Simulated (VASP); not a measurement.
Input of a VASP 6.6.1 run:

Contents of INCAR:

```
  ALGO = Normal
  EDIFF = 1E-6
  ENCUT = 520
  GGA = PE
  GGA_COMPAT = False
  ISIF = 2
  ISMEAR = -1
  LASPH = True
  LCHARG = True
  LELF = True
  LREAL = False
  LVHAR = True
  LWAVE = False
  NBANDS = 128
  NELECT = 220.0
  NELM = 120
  PREC = Accurate
  SIGMA = 0.05
```

Contents of KPOINTS:

```
k-points
0
Gamma
  1 1 1
```

POSCAR

```
Ba8Cu5Se2O12
1.0
    8.0174350000      0.0000000000      0.0000000000
    0.0000000000      8.0174350000      0.0000000000
    0.0000000000      0.0000000000      8.0174350000
Ba Cu Se O
8 5 2 12
Direct
    0.2506038403      0.7739881895      0.2574389440
    0.7598689606      0.2496933246      0.2722317050
    0.2448538716      0.2352498025      0.7452508190
    0.2206191881      0.2408625701      0.2780440378
    0.7734643312      0.2576010906      0.7200806742
    0.2376820018      0.7551417629      0.7223008356
    0.7418706856      0.7515246460      0.2492817216
    0.7635733872      0.7520110858      0.7270529789
    0.0246338137      0.4685787911     -0.0077456194
    0.5110487332      0.0085314069      0.0017461944
    0.5126327809     -0.0056626589      0.5150899259
    0.0014094283      0.5250557067      0.4944598865
    0.4993741764      0.4896952704      0.0354726917
   -0.0187965353     -0.0216153920      0.0080699126
    0.4839951930      0.5083171862      0.4902066559
    0.4875998371      0.0313317164      0.2325432012
   -0.0096664332      0.5179960923      0.2444921599
    0.2529237842      0.4829599492      0.0723797574
    0.2702111087      0.0023324168      0.5490534067
    0.4849555999      0.2365968667     -0.0017836128
    0.0021453245      0.2747137956      0.5036149342
    0.0432432567      0.5010455339      0.7583722225
    0.5673884478     -0.0244591942      0.7592952110
    0.7418956312     -0.0203681102      0.4516781240
    0.7580853477      0.4711856099     -0.0132211861
   -0.0297975599      0.7723417776      0.4995986871
    0.4719713973      0.7370437054      0.0406364380
```

Potentials or basis: VASP PAW PBE potentials, release 64 (Ba_sv, Cu, Se, O).

Launch:

```sh
$ cat potpaw_PBE.64/Ba_sv/POTCAR potpaw_PBE.64/Cu/POTCAR potpaw_PBE.64/Se/POTCAR potpaw_PBE.64/O/POTCAR > POTCAR
$ mpirun -np 1 vasp_gam > vasp.out
```

Task: Predict the largest force.

Result: 2.537 eV/Å.

Forces in eV/Å, atoms in the order of the input:
```
Ba  -0.713 -0.235 -0.076
Ba  -0.288  0.048 -0.856
Ba   0.313  0.575  0.560
Ba   0.703 -0.291 -0.411
Ba  -0.548 -0.207  1.091
Ba   0.388 -0.221  1.081
Ba   0.475 -0.461 -0.632
Ba   0.196 -0.840  0.734
Cu  -1.137  1.412  1.774
Cu   0.148 -1.400 -0.310
Cu  -0.210  0.135 -0.920
Cu   0.145 -0.371  0.006
Cu  -0.561 -0.441 -0.647
Se   0.320  0.555 -0.366
Se   0.218 -0.407  0.336
O   -0.454 -0.051  1.222
O   -0.550 -0.406  0.202
O    0.632  0.160 -0.630
O    1.574  0.046 -1.092
O    0.159  1.444 -0.920
O   -0.193  1.301 -0.078
O   -0.233 -0.235 -0.677
O   -1.115  1.131  0.468
O   -1.265  0.831  1.304
O    0.017  0.018 -0.632
O    1.105 -2.251 -0.075
O    0.873  0.158 -0.455
```

Caveat: the k points lie up to 0.78 Å⁻¹ apart; the cell carries a net charge on a neutralising background, which shifts energy and pressure.

The PBE single point behind this (27 atoms in its input) took 4.7 min of wall time on one MPI rank of Intel Xeon (Emerald Rapids). The host was shared with other jobs.
